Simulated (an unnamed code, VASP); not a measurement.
# One calculation of KBr, two programs

INCAR

```
SYSTEM = KBr
PREC     = Accurate       ! precision mode
ENCUT    = 500            ! plane-wave cutoff, eV
EDIFF    = 1E-6           ! SCF threshold, eV
ISMEAR   = 0              ! smearing method
SIGMA    = 0.02           ! smearing width, eV
LREAL    = .FALSE.        ! projectors in reciprocal space
LASPH    = .TRUE.         ! aspherical terms in the spheres
NELM     = 120            ! most SCF steps
ALGO     = Normal         ! electronic algorithm
ISIF     = 2              ! what is computed and relaxed
LWAVE    = .FALSE.        ! write WAVECAR
LCHARG   = .FALSE.        ! write CHGCAR
GGA      = PE             ! functional
NBANDS   = 15             ! bands
GGA_COMPAT= .FALSE.
```

File KPOINTS:

```
regular mesh
0
G
  6 6 6
  0 0 0
```

POSCAR

```
KBr
1.0
    0.0000000000      3.2642832750      3.2642832750
    3.2642832750      0.0000000000      3.2642832750
    3.2642832750      3.2642832750      0.0000000000
K Br
1 1
Direct
    0.0000000000      0.0000000000      0.0000000000
    0.5000000000      0.5000000000      0.5000000000
```

Input for the unnamed code:

```yaml
crystal:
  lattice:
    - [0.0, 3.264283275, 3.264283275]
    - [3.264283275, 0.0, 3.264283275]
    - [3.264283275, 3.264283275, 0.0]
  atoms:
    - { symbol: K, position: [0.0, 0.0, 0.0] }
    - { symbol: Br, position: [0.5, 0.5, 0.5] }
basis:
  ecutwfc: 420
kpoints:
  mp_grid: { grid: [6, 6, 6] }
hamiltonian:
  xc: pbe
scf:
  occupations: { method: gaussian, width: 0.02 }
output:
  forces: true
  stress: true
  eigenvalues: true
```

Alike in both runs: task single point; functional PBE; k mesh 6 × 6 × 6; occupations gaussian, width 0.02 eV; no spin polarisation.

|  | VASP | unnamed code |
| --- | --- | --- |
| version | VASP 6.6.1 | unnamed code |
| potentials or method | VASP PAW PBE potentials, release 64 (K_sv, Br) | scalar-relativistic, plane waves, PAW |
| plane-wave cutoff (eV) | 500 | 420 |
| valence electrons in the cell | 16 | 16 |

```csv
,VASP,unnamed code,unnamed code less VASP
gap on the k mesh at the Fermi level (eV),4.52,4.53,+0.002
least direct gap on the mesh (eV),4.52,4.53,+0.002
pressure (GPa),1.4,1.3,-0.04
```

The functional is the same, so the differences come from potentials, cutoffs and numerics.
